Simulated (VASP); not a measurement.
# HfIBr in VASP: relaxation of the atoms with PBE+D3(BJ)

Aim: the relaxation of the atoms of HfIBr with PBE+D3(BJ).

Program: VASP 6.6.1. These are calculated values, not measurements. Logs are shortened: lines on timing, memory, paths and dates and some standing lists are left out, and cuts for length are marked.

### 1 The cell of the first run

The cell holds a slab with vacuum, 3 atoms: a = 3.468 Å, b = 3.522 Å, c = 32.000 Å, α = 90.00°, β = 90.00°, γ = 119.50°.

### 2 Relaxation of the atoms, PBE+D3(BJ) (strain along x -0.020)

INCAR reads:

```
SYSTEM = HfIBr
PREC     = Accurate       ! precision mode
ENCUT    = 520            ! plane-wave cutoff, eV
EDIFF    = 1E-7           ! SCF threshold, eV
ISMEAR   = 0              ! smearing method
SIGMA    = 0.1            ! smearing width, eV
LREAL    = .FALSE.        ! projectors in reciprocal space
LASPH    = .TRUE.         ! aspherical terms in the spheres
NELM     = 100            ! most SCF steps
ALGO     = Normal         ! electronic algorithm
ISIF     = 2              ! what is computed and relaxed
LWAVE    = .FALSE.        ! write WAVECAR
LCHARG   = .FALSE.        ! write CHGCAR
LDIPOL   = .TRUE.       
IDIPOL   = 3            
DIPOL    = 0.5 0.5 0.500
GGA      = PE             ! functional
IVDW     = 12             ! dispersion correction
IBRION   = 2              ! ionic algorithm
NSW      = 60             ! ionic steps
EDIFFG   = -0.01          ! ionic threshold
LUSENCCL = .FALSE.
```

KPOINTS reads:

```
regular mesh
0
G
  15 15 1
  0 0 0
```

POSCAR reads:

```
HfIBr
1.0
    3.4683095274      0.0000000000      0.0000000000
   -1.7341547637      3.0649430193      0.0000000000
    0.0000000000      0.0000000000     32.0000000000
Hf Br I
1 1 1
Direct
    0.0000000000      0.0000000000      0.5019604540
    0.3333333333      0.6666666667      0.5607787293
    0.6666666667      0.3333333333      0.4372608166
```

Potentials or basis: VASP PAW PBE potentials, release 64 (Hf_pv, Br, I).

The run is started by

```
> cat potpaw_PBE.64/Hf_pv/POTCAR potpaw_PBE.64/Br/POTCAR potpaw_PBE.64/I/POTCAR > POTCAR
> mpirun -np 1 vasp_std > vasp.out
```

OUTCAR:

```text
SYSTEM = HfIBr
   PREC = Accurate
   ENCUT = 520
   EDIFF = 1E-7
   ISMEAR = 0
   LREAL = .FALSE.
   LASPH = .TRUE.
   NELM = 100
   ISIF = 2
   GGA = PE
   IVDW = 12
   IBRION = 2
   NSW = 60
   EDIFFG = -0.01
 IVDW          = 12

 ion  position               nearest neighbor table
   1  0.000  0.000  0.502-   2 2.76   2 2.76   2 2.78   3 2.89   3 2.89   3 2.91
   2  0.333  0.667  0.561-   1 2.76   1 2.76   1 2.78
   3  0.667  0.333  0.437-   1 2.89   1 2.89   1 2.91

  LATTYP: Found a base centered orthorhombic cell.
 ALAT       =     3.4683095274
 B/A-ratio  =     1.7673987832
 C/A-ratio  =     9.2263968216

  Lattice vectors:

 A1 = (   1.7341547637,  -3.0649430193,   0.0000000000)
 A2 = (   1.7341547637,   3.0649430193,   0.0000000000)
 A3 = (   0.0000000000,   0.0000000000,  32.0000000000)

Analysis of symmetry for initial positions (statically):
=====================================================================
 Subroutine PRICEL returns:
 Original cell was already a primitive cell.

 Routine SETGRP: Setting up the symmetry group for a
 base centered orthorhombic supercell.

 Subroutine GETGRP returns: Found  2 space group operations
 (whereof  2 operations were pure point group operations)
 out of a pool of  8 trial point group operations.

The static configuration has the point symmetry C_1h.

Analysis of symmetry for dynamics (positions and initial velocities):
=====================================================================
 Subroutine PRICEL returns:
 Original cell was already a primitive cell.

 Routine SETGRP: Setting up the symmetry group for a
 base centered orthorhombic supercell.

 Subroutine GETGRP returns: Found  2 space group operations
 (whereof  2 operations were pure point group operations)
 out of a pool of  8 trial point group operations.

The dynamic configuration has the point symmetry C_1h.

 Subroutine INISYM returns: Found  2 space group operations
 (whereof  2 operations are pure point group operations),
 and found     1 'primitive' translations

----------------------------------------------------------------------------------------

                                     Primitive cell

  volume of cell :     340.1655

  direct lattice vectors                    reciprocal lattice vectors
     3.468309527  0.000000000  0.000000000     0.288324901  0.163135170 -0.000000000
    -1.734154764  3.064943019  0.000000000     0.000000000  0.326270340  0.000000000
     0.000000000  0.000000000 32.000000000     0.000000000 -0.000000000  0.031250000

  length of vectors
     3.468309527  3.521529278 32.000000000     0.331276821  0.326270340  0.031250000

  position of ions in fractional coordinates (direct lattice)
     0.000000000  0.000000000  0.501960454
     0.333333333  0.666666667  0.560778729
     0.666666667  0.333333333  0.437260817

  ion indices of the primitive-cell ions
   primitive index   ion index
                 1           1
                 2           2
                 3           3

----------------------------------------------------------------------------------------

 KPOINTS: regular mesh

Automatic generation of k-mesh.
 Grid dimensions read from file:
 generate k-points for:   15   15    1

 Generating k-lattice:

  Cartesian coordinates                     Fractional coordinates (reciprocal lattice)
     0.019221660  0.010875678 -0.000000000     0.066666667  0.000000000  0.000000000
     0.000000000  0.021751356  0.000000000     0.000000000  0.066666667  0.000000000
     0.000000000 -0.000000000  0.031250000     0.000000000  0.000000000  1.000000000

  Length of vectors
     0.022085121  0.021751356  0.031250000

  Shift w.r.t. Gamma in fractional coordinates (k-lattice)
     0.000000000  0.000000000  0.000000000

 Subroutine IBZKPT returns following result:
 ===========================================

 Found     64 irreducible k-points:

 Following reciprocal coordinates:
            Coordinates               Weight
  0.000000  0.000000  0.000000      1.000000
  0.066667  0.000000  0.000000      4.000000
  0.133333  0.000000  0.000000      4.000000
  0.200000  0.000000  0.000000      4.000000
  0.266667  0.000000  0.000000      4.000000
  0.333333  0.000000  0.000000      4.000000
[... 16 lines left out ...]
  0.000000  0.133333  0.000000      2.000000
  0.066667  0.133333  0.000000      4.000000
 [... further k-points ...]
   k-points           NKPTS =     64   k-points in BZ     NKDIM =     64   number of bands    NBANDS=     16
   number of dos      NEDOS =    301   number of ions     NIONS =      3
   total plane-waves  NPLWV = 188160
   dimension x,y,z NGX =    28 NGY =   28 NGZ =  240
   dimension x,y,z NGXF=    56 NGYF=   56 NGZF=  480
   ions per type =               1   1   1
   NGX,Y,Z   is equivalent  to a cutoff of  13.42, 13.22, 12.47 a.u.
   NGXF,Y,Z  is equivalent  to a cutoff of  26.84, 26.44, 24.94 a.u.
 SYSTEM =  HfIBr
   PREC   = accura    normal or accurate (medium, high low for compatibility)
   ISTART =      0    job   : 0-new  1-cont  2-samecut
   ICHARG =      2    charge: 1-file 2-atom 10-const
   ISPIN  =      1    spin polarized calculation?
   LNONCOLLINEAR =      F non collinear calculations
   LSORBIT =      F    spin-orbit coupling
   LASPH  =      T    aspherical Exc in radial PAW
   ENCUT  =  520.0 eV  38.22 Ry    6.18 a.u.   6.45  6.55 59.50*2*pi/ulx,y,z
   NELM   =    100;   NELMIN=  2; NELMDL= -5     # of ELM steps
   EDIFF  = 0.1E-06   stopping-criterion for ELM
   LREAL  =      F    real-space projection
   EDIFFG = -.1E-01   stopping-criterion for IOM
   NSW    =     60    number of steps for IOM
   IBRION =      2    ionic relax: 0-MD 1-quasi-New 2-CG
   NFREE  =      1    steps in history (QN), initial steepest desc. (CG)
   ISIF   =      2    stress and relaxation
   ISYM   =      2    0-nonsym 1-usesym 2-fastsym
   POTIM  = 0.5000    time-step for ionic-motion
   TEBEG  =    0.0;   TEEND  =   0.0 temperature during run
   PSTRESS=    0.0 pullay stress
   NELECT =      24.0000    total number of electrons
   NUPDOWN=      -1.0000    fix difference up-down
   EMIN   =  10.00;   EMAX   =-10.00  energy-range for DOS
   EFERMI =   0.00;   METHOD = LEGACY
   ISMEAR =     0;   SIGMA  =   0.10  broadening in eV -4-tet -1-fermi 0-gaus
   EFERMI_NEDOS =   21; number of points for ismear=-14 and -15
   IALGO  =     38    algorithm
   IMIX   =      4    mixing-type and parameters
     AMIX     =   0.40;   BMIX     =  1.00
     AMIX_MAG =   1.60;   BMIX_MAG =  1.00
  volume/ion in A,a.u.               =     113.39       765.18
  Fermi-wavevector in a.u.,A,eV,Ry     =   0.676470  1.278343  6.226183  0.457612
  Thomas-Fermi vector in A             =   1.753792
   LORBIT       =      0    0 simple, 1 ext, 2 COOP (PROOUT), +10 PAW based schemes
   GGA     = PE    functional components
   LHFCALC =     F    Hartree Fock is set to
   AEXX    =    0.0000 exact exchange contribution
   IVDW    =    12    specifies the selected vdW correction
   LEPSILON=     F    determine dielectric tensor
   LRPA    =     F    only Hartree local field effects (RPA)
 conjugate gradient relaxation of ions
 non-spin polarized calculation
 Gauss-broadening in eV      SIGMA  =   0.10
  energy-cutoff  :      520.00
  volume of cell :      340.17
 maximum number of plane-waves:      9263
 NGX is ok and might be reduce to    28
   NGX = 13   NGY = 13   NGZ =119

--------------------------------------- Ionic step        1  -------------------------------------------

 number of electron      23.9999998 magnetization

 Free energy of the ion-electron system (eV)
  ---------------------------------------------------
  ext. energy  EPLUGINS =         0.00000000
  ---------------------------------------------------
  free energy    TOTEN  =       -15.30427219 eV

  energy without entropy =      -15.29646649  energy(sigma->0) =      -15.30036934

------------------------ aborting loop because EDIFF is reached ----------------------------------------

 Edisp (eV)   -0.86564

 E8    (eV) :    -0.4235

  FORCE on cell =-STRESS in cart. coord.  units (eV):
  Direction    XX          YY          ZZ          XY          YZ          ZX
  --------------------------------------------------------------------------------------
  -------------------------------------------------------------------------------------
  Total       1.28662     0.14286     0.21635     0.00000    -0.20488     0.00000
  in kB       6.05995     0.67286     1.01901     0.00000    -0.96500     0.00000
  external pressure =        2.58 kB  Pullay stress =        0.00 kB
[... 268 lines left out ...]
  energy  without entropy=      -16.1632907460  energy(sigma->0) =      -16.16715327

--------------------------------------- Ionic step        8  -------------------------------------------

 number of electron      23.9999999 magnetization

 dipolmoment           0.000000      0.000000      0.018178 electrons x Angstroem

 Free energy of the ion-electron system (eV)
  ---------------------------------------------------
  ext. energy  EPLUGINS =         0.00000000
  ---------------------------------------------------
  free energy    TOTEN  =       -15.30696502 eV

  energy without entropy =      -15.29923823  energy(sigma->0) =      -15.30310163

 E-fermi :  -1.2467     XC(G=0):  -2.5975

 val. band max:       -1.2470778893   @ k =   0.2000   0.2000   0.0000
 cond. band min:      -1.1982414977   @ k =   0.2000   0.1333   0.0000
 fundamental gap:      0.0488363916
 Fermi energy:        -1.2467030773

 k-point     1 :       0.0000    0.0000    0.0000
  band No.  band energies     occupation
      1     -33.0904      2.00000
      2     -32.8838      2.00000
      3     -32.8491      2.00000
      4     -18.6467      2.00000
      5     -16.7330      2.00000
      6      -8.5355      2.00000
[... 8 lines left out ...]
     15       0.8442      0.00000
     16       1.1513      0.00000
[... 420 lines left out ...]
  band No.  band energies     occupation
      1     -33.0767      2.00000
      2     -32.9463      2.00000
      3     -32.8680      2.00000
      4     -18.4642      2.00000
      5     -16.4325      2.00000
      6      -8.0746      2.00000
[... 8 lines left out ...]
     15       0.8584      0.00000
     16       1.2623      0.00000

 [... further k-points ...]

------------------------ aborting loop because EDIFF is reached ----------------------------------------

 vacuum level on the upper side and lower side of the slab       (xc-potential included)         0.075        -0.222

 Edisp (eV)   -0.86406

 E8    (eV) :    -0.4227

  FORCE on cell =-STRESS in cart. coord.  units (eV):
  Direction    XX          YY          ZZ          XY          YZ          ZX
  --------------------------------------------------------------------------------------
  -------------------------------------------------------------------------------------
  Total       1.13716     0.12712    -0.01531     0.00000    -0.00697     0.00000
  in kB       5.35600     0.59873    -0.07209     0.00000    -0.03284     0.00000
  external pressure =        1.96 kB  Pullay stress =        0.00 kB
[... 18 lines left out ...]
  FREE ENERGIE OF THE ION-ELECTRON SYSTEM (eV)
  ---------------------------------------------------
  free  energy   TOTEN  =       -16.1710281487 eV

  energy  without entropy=      -16.1633013576  energy(sigma->0) =      -16.16716475

 reached required accuracy - stopping structural energy minimisation

 vacuum level on the upper side and lower side of the slab         2.349         2.046
```

Wall time 11 min (1 × NVIDIA H100 80GB with 1 thread of AMD EPYC 7R13 (Zen 3), shared host); peak memory 1.7 GiB.

What came out:

```yaml
Free_energy: -16.1710 eV
Energy_gained_by_relaxing: 0.4 meV/atom
Ionic_steps: 8
Largest_force_after_relaxing: 0.003 eV/Å
Band_gap_on_the_k_mesh: zero (bands 12 and 13 overlap by 0.33 eV)
Dispersion_energy_per_atom: -0.288 eV
```

Forces on the atoms (eV/Å):
```
Hf   0.000 -0.003  0.001
Br   0.000  0.000 -0.003
I    0.000  0.003  0.001
```

Step by step:
| step | energy change (eV) | largest force (eV/Å) | pressure (GPa) |
| --- | --- | --- | --- |
| 1 | 0.0000 | 0.0842 | 0.26 |
| 2 | -0.0005 | 0.0563 | 0.24 |
| 3 | -0.0009 | 0.0387 | 0.18 |
| 4 | -0.0010 | 0.0306 | 0.18 |
| 5 | -0.0011 | 0.0222 | 0.19 |
| 6 | -0.0011 | 0.0235 | 0.19 |
| 7 | -0.0011 | 0.0105 | 0.19 |
| 8 | -0.0011 | 0.0032 | 0.20 |

Final structure:
```
Hf Br I
1.0
     3.46831    0.00000    0.00000
    -1.73415    3.06494    0.00000
     0.00000    0.00000   32.00000
Hf Br I
1 1 1
Direct
  0.99995 0.99989 0.50197
  0.33119 0.66238 0.56101
  0.66886 0.33773 0.43702
```

Levels at points of the mesh, in eV from the Fermi level:
```
           k point  band 10  band 11  band 12  band 13  band 14  band 15
(0.00, 0.00, 0.00)    -1.75    -1.57    -1.27     0.63     0.88     2.09
```

Caveat: the cell differs from its parent crystal (strain along x -0.020); spin-orbit coupling is left out, which moves the levels of the heavy elements.

The gap in the log of VASP goes by the Fermi energy; the results here count the filled bands.